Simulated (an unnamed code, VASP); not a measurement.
**Two plane-wave programs on La3LuO2**

```
La Lu O
1.0
     5.80937    0.00000    0.00000
     0.00000    5.80937    0.00000
     0.00000    0.00000    6.44186
La Lu O
3 1 2
Direct
  0.50000 0.50000 0.50000
  0.00000 0.50000 0.00000
  0.50000 0.00000 0.00000
  0.00000 0.00000 0.00000
  0.00000 0.00000 0.30864
  0.00000 0.00000 0.69136
```

Alike in both runs: functional PBE; k mesh 4 × 4 × 4; occupations gaussian, width 0.1 eV; no spin polarisation.

The unnamed code relaxed the structure, and its values are those at the end. VASP's run is a single point on that final structure, the one shown.

|  | VASP | unnamed code |
| --- | --- | --- |
| version | VASP 6.6.1 | unnamed code |
| potentials or method | VASP PAW PBE potentials, release 64 (La, Lu, O_h) | scalar-relativistic, plane waves, PAW |
| plane-wave cutoff (eV) | 1340 | 420 |
| valence electrons in the cell | 70 | 70 |

```csv
,VASP,unnamed code,unnamed code less VASP
gap on the k mesh at the Fermi level (eV),none,none,-
pressure (GPa),0.1,0.0,-0.14
rms of the force components (eV/Å),0.057,0.002,-0.0556
```

A gap of «none» marks a metal or a gap that the smearing closes. With one functional, cell and mesh, what is left measures potentials, basis and numerics.

Spin-orbit coupling is off throughout.

How long it took:

|  | unnamed code | VASP |
| --- | --- | --- |
| wall time | 6.6 min | not given |
| run on | 1 thread | 1 core |
| processor | AMD EPYC (Zen 3) | Intel Xeon 6975P-C (Granite Rapids) |
| launch command | `dft run input.yaml --threads 1 --pin off --max-ram 2560MiB --backend cpu --events-out ev --progress --plain --runs-dir out` | `mpirun -np 1 vasp_std > vasp.out` |

Each time is that of a single run on a shared host, so it is rough. The unnamed code's time covers its whole relaxation, of 10 steps. The unnamed code was a development build.
